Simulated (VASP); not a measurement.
# Ta7Te12 (a cell with a defect) in VASP: further runs, part 2 of 2

VASP 6.6.1. Earlier steps stand in the parts before.

## Step 3: Single point, PBE

Contents of INCAR:

```
SYSTEM = Ta7Te12
PREC = Accurate
ENCUT = 400
EDIFF = 1E-6
ISMEAR = 0
SIGMA = 0.1
LREAL = .FALSE.
LASPH = .TRUE.
NELM = 120
ALGO = Normal
ISIF = 2
LWAVE = .FALSE.
LCHARG = .FALSE.
GGA = PE
NBANDS = 90
GGA_COMPAT = .FALSE.
```

Contents of KPOINTS:

```
Automatic mesh
0
G
  2 2 2
  0 0 0
```

Contents of POSCAR:

```
Ta7Te12
1.0
    0.0000000000      7.0138320000      0.0000000000
    0.3724860000     -1.7534580000      7.2441750000
   10.2703980000     -1.7534580000      0.0000000000
Te Ta
12 7
Direct
    0.0281196965      0.2260813688      0.9659356780
    0.4369279561      0.7547179631      0.0264192415
    0.1280346447      0.6823574803      0.6976370723
    0.4039277846      0.3305374318      0.2909098006
    0.2532895605      0.2033011350      0.6397498104
    0.2895651536      0.7854894450      0.3711138730
    0.5354341367      0.2363519655      0.9762764989
    0.9429111303      0.7493728409      0.0407334855
    0.6180210413      0.6612765429      0.7208664889
    0.9049250223      0.3355788616      0.2785630676
    0.7467432218      0.2587429210      0.6271063579
    0.7847239812      0.7640821764      0.3688712050
    0.0987000777      0.0669072738      0.3893031192
    0.6370610648      0.9863984512      0.8220282589
    0.1931653047      0.9653719023      0.8601756701
    0.2774467554      0.0180190291      0.1428470604
    0.6239081883      0.0677690696      0.3887158969
    0.8816491143      0.9476332364      0.6159307445
    0.7759714318      0.0112207394      0.1362035270
```

Potentials or basis: VASP PAW PBE potentials, release 64 (Te, Ta_pv).

Launch:

```bash
cat potpaw_PBE.64/Te/POTCAR potpaw_PBE.64/Ta_pv/POTCAR > POTCAR
mpirun -np 1 vasp_std > vasp.out
```

OUTCAR:

```text
SYSTEM = Ta7Te12
   PREC = Accurate
   ENCUT = 400
   EDIFF = 1E-6
   ISMEAR = 0
   LREAL = .FALSE.
   LASPH = .TRUE.
   NELM = 120
   ISIF = 2
   GGA = PE

 ion  position               nearest neighbor table
   1  0.028  0.226  0.966-  19 2.84  15 2.86  16 2.92  14 3.12   7 3.49   8 3.51   7 3.52
   2  0.437  0.755  0.026-  19 2.82  15 2.86  16 2.91  14 2.95   8 3.48   7 3.51   8 3.54
   3  0.128  0.682  0.698-  15 2.73  18 2.91   9 3.44   9 3.59  11 3.67
   4  0.404  0.331  0.291-  17 2.79  16 2.79  13 2.81  10 3.49  10 3.53
   5  0.253  0.203  0.640-  15 2.80  13 2.83  18 2.83  11 3.41  14 3.64  11 3.65
   6  0.290  0.785  0.371-  17 2.75  13 2.78  16 2.82  12 3.50  12 3.52
   7  0.535  0.236  0.976-  16 2.85  14 2.85  19 2.89  15 2.91   1 3.49   2 3.51   1 3.52
   8  0.943  0.749  0.041-  16 2.83  19 2.83  15 2.91   2 3.48   1 3.51  14 3.51   2 3.54
   9  0.618  0.661  0.721-  14 2.70  18 2.75   3 3.44  11 3.59   3 3.59
  10  0.905  0.336  0.279-  13 2.75  17 2.77  19 2.83   4 3.49   4 3.53
  11  0.747  0.259  0.627-  18 2.72  14 2.81  17 2.88   5 3.41   9 3.59   5 3.65   3 3.67
  12  0.785  0.764  0.369-  13 2.76  17 2.80  19 2.91  18 2.93   6 3.50   6 3.52
  13  0.099  0.067  0.389-  10 2.75  12 2.76   6 2.78   4 2.81   5 2.83  18 2.98  16 3.12  19 3.16
                            17 3.33
  14  0.637  0.986  0.822-   9 2.70  11 2.81   7 2.85   2 2.95  18 3.04   1 3.12  15 3.17  19 3.26
                             8 3.51   5 3.64
  15  0.193  0.965  0.860-   3 2.73   5 2.80   2 2.86   1 2.86   8 2.91   7 2.91  16 2.95  18 3.05
                            14 3.17
  16  0.277  0.018  0.143-   4 2.79   6 2.82   8 2.83   7 2.85   2 2.91   1 2.92  15 2.95  13 3.12
                            17 3.20  19 3.49  19 3.52
  17  0.624  0.068  0.389-   6 2.75  10 2.77   4 2.79  12 2.80  11 2.88  18 2.94  19 3.10  16 3.20
                            13 3.33
  18  0.882  0.948  0.616-  11 2.72   9 2.75   5 2.83   3 2.91  12 2.93  17 2.94  13 2.98  14 3.04
                            15 3.05
  19  0.776  0.011  0.136-   2 2.82   8 2.83  10 2.83   1 2.84   7 2.89  12 2.91  17 3.10  13 3.16
                            14 3.26  16 3.49  16 3.52

  LATTYP: Found a triclinic cell.
 ALAT       =     7.4626692415
 B/A-ratio  =     2.3353015127
 C/A-ratio  =     3.4503355106
 COS(alpha) =     0.0159475699
 COS(beta)  =     0.5874700465
 COS(gamma) =     0.8033650145

  Lattice vectors:

 A1 = (  -0.3724860000,   1.7534580000,  -7.2441750000)
[... 178 lines left out ...]
 Gauss-broadening in eV      SIGMA  =   0.10
  energy-cutoff  :      400.00
  volume of cell :      521.83
 maximum number of plane-waves:      9496
 NGX is ok and might be reduce to    48
   NGX = 23   NGY = 25   NGZ = 33

 number of electron     149.0000006 magnetization

 Free energy of the ion-electron system (eV)
  ---------------------------------------------------
  ext. energy  EPLUGINS =         0.00000000
  ---------------------------------------------------
  free energy    TOTEN  =      -124.51406320 eV

  energy without entropy =     -124.46296893  energy(sigma->0) =     -124.48851606

 E-fermi :   6.0111     XC(G=0): -10.0026

 val. band max:        6.0074619988   @ k =   0.5000   0.0000   0.0000
 cond. band min:       6.0273930427   @ k =   0.0000   0.0000   0.0000
 fundamental gap:      0.0199310439
 Fermi energy:         6.0111297916

 k-point     1 :       0.0000    0.0000    0.0000
  band No.  band energies     occupation
      1     -29.2379      2.00000
      2     -29.0737      2.00000
      3     -28.9401      2.00000
      4     -28.7565      2.00000
      5     -28.6753      2.00000
      6     -28.6552      2.00000
[... 701 lines left out ...]
     85       7.8416      0.00000
     86       8.0589      0.00000
 [bands above 86 left out]

------------------------ aborting loop because EDIFF is reached ----------------------------------------

  FORCE on cell =-STRESS in cart. coord.  units (eV):
  Direction    XX          YY          ZZ          XY          YZ          ZX
  --------------------------------------------------------------------------------------
  -------------------------------------------------------------------------------------
  Total        0.8976791     -0.6798200      7.3870414     -3.0080622      0.1189563      1.2582028
  in kB        2.7561326     -2.0872428     22.6803393     -9.2356151      0.3652300      3.8630442
  external PRESSURE =       7.7830764 kB  Pullay stress =       0.0000000 kB

 VOLUME and BASIS-vectors are now :
 -----------------------------------------------------------------------------
  energy-cutoff  :      400.00
  volume of cell :      521.83
      direct lattice vectors                 reciprocal lattice vectors
     0.000000000  7.013832000  0.000000000     0.024341803  0.142575414  0.033258862
     0.372486000 -1.753458000  7.244175000     0.000000000  0.000000000  0.138041944
    10.270398000 -1.753458000  0.000000000     0.097367210  0.000000000 -0.005006495

 POSITION                                       TOTAL-FORCE (eV/Angst)
 -----------------------------------------------------------------------------------
     10.00476     -1.89292      1.63777        -0.210624     -0.149314     -0.074235
      0.55246      1.69485      5.46731         0.116330     -0.101335     -0.049518
      7.41918     -1.52175      4.94312         0.075665     -0.233195     -0.117734
      3.11088      1.74340      2.39447        -0.045424     -0.038253     -0.001805
      6.64621      0.29828      1.47275        -0.021106      0.015690      0.009763
      4.10407      0.00291      5.69022        -0.017900     -0.037488     -0.052119
[... 11 lines left out ...]
      6.67883      3.44209      6.86482        -0.062072      0.130562      0.018776
      1.40304      5.18403      0.08128        -0.005557     -0.053092     -0.005430
 -----------------------------------------------------------------------------------
    total drift:                               -0.000385     -0.000504      0.001451

  FREE ENERGIE OF THE ION-ELECTRON SYSTEM (eV)
  ---------------------------------------------------
  free  energy   TOTEN  =      -124.5140631960 eV

  energy  without entropy=     -124.4629689337  energy(sigma->0) =     -124.48851606
```

stdout:

```text
POSCAR found type information on POSCAR TeTa
 POSCAR found :  2 types and      19 ions
 scaLAPACK will be used
 -----------------------------------------------------------------------------
|                                                                             |
|                                                                             |
|     You have a (more or less) 'large supercell' and for larger cells it     |
|     might be more efficient to use real-space projection operators.         |
|     Therefore, try LREAL= Auto in the INCAR file.                           |
|     Mind: For very accurate calculation, you might also keep the            |
|     reciprocal projection scheme (i.e. LREAL=.FALSE.).                      |
|                                                                             |
 -----------------------------------------------------------------------------

 LDA part: xc-table for (Slater+PW92), standard interpolation
 POSCAR, INCAR and KPOINTS ok, starting setup
 FFT: planning ... GRIDC
 FFT: planning ... GRID_SOFT
 FFT: planning ... GRID
 WAVECAR not read
 entering main loop
```

Run time: 11 min. Hardware: 1 thread of Oxide Virtual Turin-like, shared host; peak memory 0.45 GiB.

Results:

| Property | Result |
| --- | --- |
| Free energy | -124.5141 eV |
| Pressure | 0.8 GPa |
| Largest force | 1.301 eV/Å |
| Band gap on the k mesh | zero (an odd number of electrons rules out a gap without spin polarisation) |

Forces in eV/Å, atoms in the order of the input:
```
Te  -0.211 -0.149 -0.074
Te   0.116 -0.101 -0.050
Te   0.076 -0.233 -0.118
Te  -0.045 -0.038 -0.002
Te  -0.021  0.016  0.010
Te  -0.018 -0.037 -0.052
Te   0.107 -0.121  0.111
Te  -0.304 -0.128  0.103
Te  -0.289 -0.313 -0.052
Te  -0.021 -0.016  0.009
Te  -0.008 -0.039 -0.041
Te  -0.090 -0.074 -0.035
Ta   0.035 -0.057 -0.029
Ta   0.822  1.001  0.123
Ta  -0.055  0.298  0.086
Ta  -0.005 -0.029 -0.015
Ta  -0.022 -0.056  0.012
Ta  -0.062  0.131  0.019
Ta  -0.006 -0.053 -0.005
```

Levels at points of the mesh, in eV from the Fermi level:
```
           k point  band 71  band 72  band 73  band 74  band 75  band 76  band 77  band 78  band 79  band 80
(0.00, 0.00, 0.00)    -0.54    -0.41    -0.17    -0.10     0.02     0.21     0.32     0.92     1.06     1.11
(0.50, 0.00, 0.00)    -0.60    -0.55    -0.40    -0.34     0.00     0.09     0.39     0.44     0.79     1.08
(0.00, 0.50, 0.00)    -0.51    -0.34    -0.24    -0.06     0.26     0.36     0.45     0.90     1.12     1.16
(0.50, 0.50, 0.00)    -0.66    -0.62    -0.49    -0.41    -0.17     0.30     0.33     0.65     1.04     1.08
(0.00, 0.00, 0.50)    -0.55    -0.41    -0.35    -0.27    -0.07     0.08     0.52     0.72     0.92     1.18
(0.50, 0.00, 0.50)    -0.63    -0.56    -0.48    -0.15    -0.03     0.15     0.36     0.57     0.75     0.90
(0.00, 0.50, 0.50)    -0.50    -0.48    -0.31    -0.08     0.20     0.27     0.52     0.61     0.95     1.17
(0.50, 0.50, 0.50)    -0.68    -0.55    -0.45    -0.36    -0.05     0.21     0.31     0.65     0.98     1.04
```

Caveat: the k points lie up to 0.47 Å⁻¹ apart, too coarse for converged energies and pressures of a metal; spin-orbit coupling is left out, which moves the levels of the heavy elements; an odd number of electrons without spin polarisation forces a metal; a magnetic or distorted state may lie lower.

The gap in the log of VASP goes by the Fermi energy; the results here count the filled bands.